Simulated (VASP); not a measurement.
# ZrB2 (P6/mmm) in VASP: single point with r2SCAN

Aim: the single point of ZrB2 with r2SCAN.

All numbers are computed with VASP 6.6.1; they aren't measurements. Logs are shortened: lines on timing, memory, paths and dates and some standing lists are left out, and cuts for length are marked.

## Step 1: The cell of the first run

The structure is hexagonal, space group P6/mmm (No. 191). Conventional cell: a = 3.193 Å, b = 3.193 Å, c = 3.458 Å, α = 90.00°, β = 90.00°, γ = 120.00°. Zr (site symmetry 6/mmm) has 12 B at 2.53 Å and 6 Zr at 3.19 Å within 3.3 Å. Within 2.4 Å of B (site symmetry -6m2) lie 3 B at 1.84 Å.

## Step 2: Single point, r2SCAN

File POSCAR:

```
ZrB2
1.0
    3.1933962669      0.0000000000      0.0000000000
   -1.5966981335      2.7655622916      0.0000000000
    0.0000000000      0.0000000000      3.4576883307
Zr B
1 2
Direct
    0.0000000000      0.0000000000      0.0000000000
    0.3333333333      0.6666666667      0.5000000000
    0.6666666667      0.3333333333      0.5000000000
```

File INCAR.step1:

```
PREC     = Accurate       # precision mode
ENCUT    = 550            # plane-wave cutoff, eV
ISMEAR   = 0              # smearing method
SIGMA    = 0.05           # smearing width, eV
LREAL    = False          # projectors in reciprocal space
LASPH    = True           # aspherical terms in the spheres
NELM     = 120            # most SCF steps
NBANDS   = 16             # bands
GGA      = PE             # functional
ALGO     = Normal         # electronic algorithm
EDIFF    = 1E-5           # SCF threshold, eV
LWAVE    = True           # write WAVECAR
LCHARG   = False          # write CHGCAR
GGA_COMPAT= False
```

File INCAR.step2:

```
PREC     = Accurate       # precision mode
ENCUT    = 550            # plane-wave cutoff, eV
EDIFF    = 1E-6           # SCF threshold, eV
ISMEAR   = 0              # smearing method
SIGMA    = 0.05           # smearing width, eV
LREAL    = False          # projectors in reciprocal space
LASPH    = True           # aspherical terms in the spheres
NELM     = 120            # most SCF steps
ALGO     = Normal         # electronic algorithm
ISIF     = 2              # what is computed and relaxed
LWAVE    = False          # write WAVECAR
LCHARG   = False          # write CHGCAR
METAGGA  = R2SCAN         # meta-GGA
LMIXTAU  = True         
NBANDS   = 16             # bands
ISTART   = 1            
GGA_COMPAT= False
```

File KPOINTS:

```
Automatic mesh
0
Gamma
  12 12 10
```

Potentials or basis: VASP PAW PBE potentials, release 64 (Zr_sv, B).

Launch:

```console
$ cat potpaw_PBE.64/Zr_sv/POTCAR potpaw_PBE.64/B/POTCAR > POTCAR
$ cp INCAR.step1 INCAR
$ mpirun -np 1 vasp_std > vasp.out
$ cp INCAR.step2 INCAR
$ mpirun -np 1 vasp_std > vasp.out
```

OUTCAR:

```text
PREC = Accurate
   ENCUT = 550
   EDIFF = 1E-6
   ISMEAR = 0
   LREAL = False
   LASPH = True
   NELM = 120
   ISIF = 2
   METAGGA = R2SCAN
   ISTART = 1

 ion  position               nearest neighbor table
   1  0.000  0.000  0.000-   2 2.53   3 2.53   2 2.53   3 2.53   3 2.53   3 2.53   2 2.53   2 2.53
                             3 2.53   3 2.53   2 2.53   2 2.53
   2  0.333  0.667  0.500-   3 1.84   3 1.84   3 1.84   1 2.53   1 2.53   1 2.53   1 2.53   1 2.53
                             1 2.53
   3  0.667  0.333  0.500-   2 1.84   2 1.84   2 1.84   1 2.53   1 2.53   1 2.53   1 2.53   1 2.53
                             1 2.53

  LATTYP: Found a hexagonal cell.
 ALAT       =     3.1933962669
 C/A-ratio  =     1.0827620632

  Lattice vectors:

 A1 = (   3.1933962669,   0.0000000000,   0.0000000000)
 A2 = (  -1.5966981335,   2.7655622916,   0.0000000000)
 A3 = (   0.0000000000,   0.0000000000,   3.4576883307)

Analysis of symmetry for initial positions (statically):
=====================================================================
 Subroutine PRICEL returns:
 Original cell was already a primitive cell.

 Routine SETGRP: Setting up the symmetry group for a
 hexagonal supercell.

 Subroutine GETGRP returns: Found 24 space group operations
 (whereof 24 operations were pure point group operations)
 out of a pool of 24 trial point group operations.

The static configuration has the point symmetry D_6h.

Analysis of symmetry for dynamics (positions and initial velocities):
=====================================================================
 Subroutine PRICEL returns:
 Original cell was already a primitive cell.

 Routine SETGRP: Setting up the symmetry group for a
 hexagonal supercell.

 Subroutine GETGRP returns: Found 24 space group operations
 (whereof 24 operations were pure point group operations)
 out of a pool of 24 trial point group operations.

The dynamic configuration has the point symmetry D_6h.

 Subroutine INISYM returns: Found 24 space group operations
 (whereof 24 operations are pure point group operations),
 and found     1 'primitive' translations

----------------------------------------------------------------------------------------

                                     Primitive cell

  volume of cell :      30.5367

  direct lattice vectors                    reciprocal lattice vectors
     3.193396267  0.000000000  0.000000000     0.313146229  0.180795060  0.000000000
    -1.596698133  2.765562292  0.000000000     0.000000000  0.361590120  0.000000000
     0.000000000  0.000000000  3.457688331     0.000000000  0.000000000  0.289210566

  length of vectors
     3.193396267  3.193396267  3.457688331     0.361590120  0.361590120  0.289210566

  position of ions in fractional coordinates (direct lattice)
     0.000000000  0.000000000  0.000000000
     0.333333333  0.666666667  0.500000000
     0.666666667  0.333333333  0.500000000

  ion indices of the primitive-cell ions
   primitive index   ion index
                 1           1
                 2           2
                 3           3

----------------------------------------------------------------------------------------

 KPOINTS: Automatic mesh

Automatic generation of k-mesh.
 Grid dimensions read from file:
 generate k-points for:   12   12   10

 Generating k-lattice:

  Cartesian coordinates                     Fractional coordinates (reciprocal lattice)
     0.026095519  0.015066255  0.000000000     0.083333333 -0.000000000  0.000000000
     0.000000000  0.030132510  0.000000000     0.000000000  0.083333333  0.000000000
     0.000000000  0.000000000  0.028921057     0.000000000  0.000000000  0.100000000

  Length of vectors
     0.030132510  0.030132510  0.028921057

  Shift w.r.t. Gamma in fractional coordinates (k-lattice)
     0.000000000  0.000000000  0.000000000

 Subroutine IBZKPT returns following result:
 ===========================================

 Found    114 irreducible k-points:

 Following reciprocal coordinates:
            Coordinates               Weight
  0.000000  0.000000  0.000000      1.000000
  0.083333  0.000000  0.000000      6.000000
  0.166667  0.000000  0.000000      6.000000
  0.250000  0.000000  0.000000      6.000000
  0.333333  0.000000  0.000000      6.000000
  0.416667  0.000000  0.000000      6.000000
[... 16 lines left out ...]
  0.250000  0.000000  0.100000     12.000000
  0.333333  0.000000  0.100000     12.000000
 [... further k-points ...]
   k-points           NKPTS =    114   k-points in BZ     NKDIM =    114   number of bands    NBANDS=     16
   number of dos      NEDOS =    301   number of ions     NIONS =      3
   total plane-waves  NPLWV =  16128
   dimension x,y,z NGX =    24 NGY =   24 NGZ =   28
   dimension x,y,z NGXF=    48 NGYF=   48 NGZF=   56
   ions per type =               1   2
   NGX,Y,Z   is equivalent  to a cutoff of  12.49, 12.49, 13.46 a.u.
   NGXF,Y,Z  is equivalent  to a cutoff of  24.99, 24.99, 26.92 a.u.
 SYSTEM =  unknown system
   PREC   = accura    normal or accurate (medium, high low for compatibility)
   ISTART =      1    job   : 0-new  1-cont  2-samecut
   ICHARG =      0    charge: 1-file 2-atom 10-const
   ISPIN  =      1    spin polarized calculation?
   LNONCOLLINEAR =      F non collinear calculations
   LSORBIT =      F    spin-orbit coupling
   LASPH  =      T    aspherical Exc in radial PAW
   ENCUT  =  550.0 eV  40.42 Ry    6.36 a.u.   6.11  6.11  6.61*2*pi/ulx,y,z
   NELM   =    120;   NELMIN=  2; NELMDL=  0     # of ELM steps
   EDIFF  = 0.1E-05   stopping-criterion for ELM
   LREAL  =      F    real-space projection
   EDIFFG = 0.1E-04   stopping-criterion for IOM
   NSW    =      0    number of steps for IOM
   IBRION =     -1    ionic relax: 0-MD 1-quasi-New 2-CG
   NFREE  =      0    steps in history (QN), initial steepest desc. (CG)
   ISIF   =      2    stress and relaxation
   ISYM   =      2    0-nonsym 1-usesym 2-fastsym
   POTIM  = 0.5000    time-step for ionic-motion
   TEBEG  =    0.0;   TEEND  =   0.0 temperature during run
   PSTRESS=    0.0 pullay stress
   NELECT =      18.0000    total number of electrons
   NUPDOWN=      -1.0000    fix difference up-down
   EMIN   =  10.00;   EMAX   =-10.00  energy-range for DOS
   EFERMI =   0.00;   METHOD = LEGACY
   ISMEAR =     0;   SIGMA  =   0.05  broadening in eV -4-tet -1-fermi 0-gaus
   EFERMI_NEDOS =   21; number of points for ismear=-14 and -15
   IALGO  =     38    algorithm
   IMIX   =      4    mixing-type and parameters
     AMIX     =   0.40;   BMIX     =  1.00
     AMIX_MAG =   1.60;   BMIX_MAG =  1.00
  volume/ion in A,a.u.               =      10.18        68.69
  Fermi-wavevector in a.u.,A,eV,Ry     =   1.372645  2.593923 25.635483  1.884155
  Thomas-Fermi vector in A             =   2.498234
   LORBIT       =      0    0 simple, 1 ext, 2 COOP (PROOUT), +10 PAW based schemes
   METAGGA = R2SCAN    functional components
   LHFCALC =     F    Hartree Fock is set to
   AEXX    =    0.0000 exact exchange contribution
   IVDW    =     0    specifies the selected vdW correction
   LEPSILON=     F    determine dielectric tensor
   LRPA    =     F    only Hartree local field effects (RPA)
 non-spin polarized calculation
 Gauss-broadening in eV      SIGMA  =   0.05
  energy-cutoff  :      550.00
  volume of cell :       30.54
 maximum number of plane-waves:       915
   NGX = 13   NGY = 13   NGZ = 13

 number of electron      18.0000000 magnetization

 Free energy of the ion-electron system (eV)
  ---------------------------------------------------
  ext. energy  EPLUGINS =         0.00000000
  ---------------------------------------------------
  free energy    TOTEN  =       -40.60967252 eV

  energy without entropy =      -40.60943200  energy(sigma->0) =      -40.60955226

 E-fermi :  10.8551     XC(G=0): -13.4200

 val. band max:       10.8011199616   @ k =   0.0000   0.0000   0.5000
 cond. band min:      10.8807673266   @ k =   0.0833   0.0000   0.3000
 fundamental gap:      0.0796473650
 Fermi energy:        10.8551116114

 k-point     1 :       0.0000    0.0000    0.0000
  band No.  band energies     occupation
      1     -39.6134      2.00000
      2     -17.0898      2.00000
      3     -16.5735      2.00000
      4     -16.5735      2.00000
      5      -2.9101      2.00000
      6       7.7172      2.00000
[... 8 lines left out ...]
     15      15.8903      0.00000
     16      15.8903      0.00000

 k-point     2 :       0.0833    0.0000    0.0000
  band No.  band energies     occupation
      1     -39.6057      2.00000
      2     -17.0782      2.00000
      3     -16.6419      2.00000
      4     -16.5881      2.00000
      5      -2.7620      2.00000
      6       7.2757      2.00000
[... 8 lines left out ...]
     15      16.7093      0.00000
     16      17.0270      0.00000

 k-point     3 :       0.1667    0.0000    0.0000
  band No.  band energies     occupation
      1     -39.5847      2.00000
      2     -17.0465      2.00000
      3     -16.8247      2.00000
      4     -16.6277      2.00000
      5      -2.3349      2.00000
      6       6.2429      2.00000
[... 8 lines left out ...]
     15      17.5558      0.00000
     16      17.8647      0.00000

 k-point     4 :       0.2500    0.0000    0.0000
  band No.  band energies     occupation
      1     -39.5557      2.00000
      2     -17.0656      2.00000
      3     -17.0028      2.00000
      4     -16.6812      2.00000
      5      -1.6714      2.00000
      6       5.0065      2.00000
[... 8 lines left out ...]
     15      18.2701      0.00000
     16      19.5538      0.00000

 k-point     5 :       0.3333    0.0000    0.0000
  band No.  band energies     occupation
      1     -39.5265      2.00000
      2     -17.2973      2.00000
      3     -16.9586      2.00000
      4     -16.7340      2.00000
      5      -0.8206      2.00000
      6       3.7387      2.00000
[... 8 lines left out ...]
     15      19.4822      0.00000
     16      21.1590      0.00000

 k-point     6 :       0.4167    0.0000    0.0000
  band No.  band energies     occupation
      1     -39.5050      2.00000
      2     -17.4617      2.00000
      3     -16.9261      2.00000
      4     -16.7723      2.00000
      5       0.1713      2.00000
      6       2.5014      2.00000
[... 8 lines left out ...]
     15      19.7866      0.00000
     16      20.7350      0.00000
[... 267 lines left out ...]
 k-point    21 :       0.0833    0.0000    0.1000
  band No.  band energies     occupation
      1     -39.6032      2.00000
      2     -17.1232      2.00000
      3     -16.6381      2.00000
      4     -16.5846      2.00000
      5      -2.6055      2.00000
      6       7.0936      2.00000
[... 8 lines left out ...]
     15      17.0335      0.00000
     16      17.4622      0.00000

 k-point    22 :       0.1667    0.0000    0.1000
  band No.  band energies     occupation
      1     -39.5822      2.00000
      2     -17.0902      2.00000
      3     -16.8194      2.00000
      4     -16.6240      2.00000
      5      -2.1953      2.00000
      6       6.2592      2.00000
[... 8 lines left out ...]
     15      17.4740      0.00000
     16      18.5957      0.00000

 k-point    23 :       0.2500    0.0000    0.1000
  band No.  band energies     occupation
      1     -39.5533      2.00000
      2     -17.0673      2.00000
      3     -17.0359      2.00000
      4     -16.6771      2.00000
      5      -1.5591      2.00000
      6       4.9779      2.00000
[... 8 lines left out ...]
     15      18.4644      0.00000
     16      19.7060      0.00000

 k-point    24 :       0.3333    0.0000    0.1000
  band No.  band energies     occupation
      1     -39.5241      2.00000
      2     -17.2906      2.00000
      3     -16.9968      2.00000
      4     -16.7296      2.00000
      5      -0.7437      2.00000
      6       3.6856      2.00000
[... 8 lines left out ...]
     15      18.9384      0.00000
     16      21.7714      0.00000

 [... further k-points ...]

------------------------ aborting loop because EDIFF is reached ----------------------------------------

  FORCE on cell =-STRESS in cart. coord.  units (eV):
  Direction    XX          YY          ZZ          XY          YZ          ZX
  --------------------------------------------------------------------------------------
  -------------------------------------------------------------------------------------
  Total       -0.3369478     -0.3369478      1.9456624      0.0000000      0.0000000      0.0000000
  in kB      -17.6787293    -17.6787293    102.0835981      0.0000000      0.0000000      0.0000000
  external PRESSURE =      22.2420465 kB  Pullay stress =       0.0000000 kB

 VOLUME and BASIS-vectors are now :
 -----------------------------------------------------------------------------
  energy-cutoff  :      550.00
  volume of cell :       30.54
      direct lattice vectors                 reciprocal lattice vectors
     3.193396267  0.000000000  0.000000000     0.313146229  0.180795060  0.000000000
    -1.596698133  2.765562292  0.000000000     0.000000000  0.361590120  0.000000000
     0.000000000  0.000000000  3.457688331     0.000000000  0.000000000  0.289210566

 POSITION                                       TOTAL-FORCE (eV/Angst)
 -----------------------------------------------------------------------------------
      0.00000      0.00000      0.00000        -0.000000      0.000000      0.000000
     -0.00000      1.84371      1.72884        -0.000000      0.000000      0.000000
      1.59670      0.92185      1.72884         0.000000      0.000000     -0.000000
 -----------------------------------------------------------------------------------
    total drift:                               -0.000000      0.000000     -0.000000

  FREE ENERGIE OF THE ION-ELECTRON SYSTEM (eV)
  ---------------------------------------------------
  free  energy   TOTEN  =       -40.6096725249 eV

  energy  without entropy=      -40.6094319961  energy(sigma->0) =      -40.60955226
```

Wall time 2.7 min (1 thread of Intel Xeon (Emerald Rapids), shared host); peak memory 0.19 GiB.

What came out:

| Property | Result |
| --- | --- |
| Free energy | -40.6097 eV |
| Pressure | 2.2 GPa |
| Band gap on the k mesh | zero (bands 9 and 10 overlap by 1.25 eV) |

Caveat: the stress differs along the axes, from -2 to 10 GPa; the PAW data sets were made with another functional, which shifts forces and pressure a little.

The gap in the log of VASP goes by the Fermi energy; the results here count the filled bands.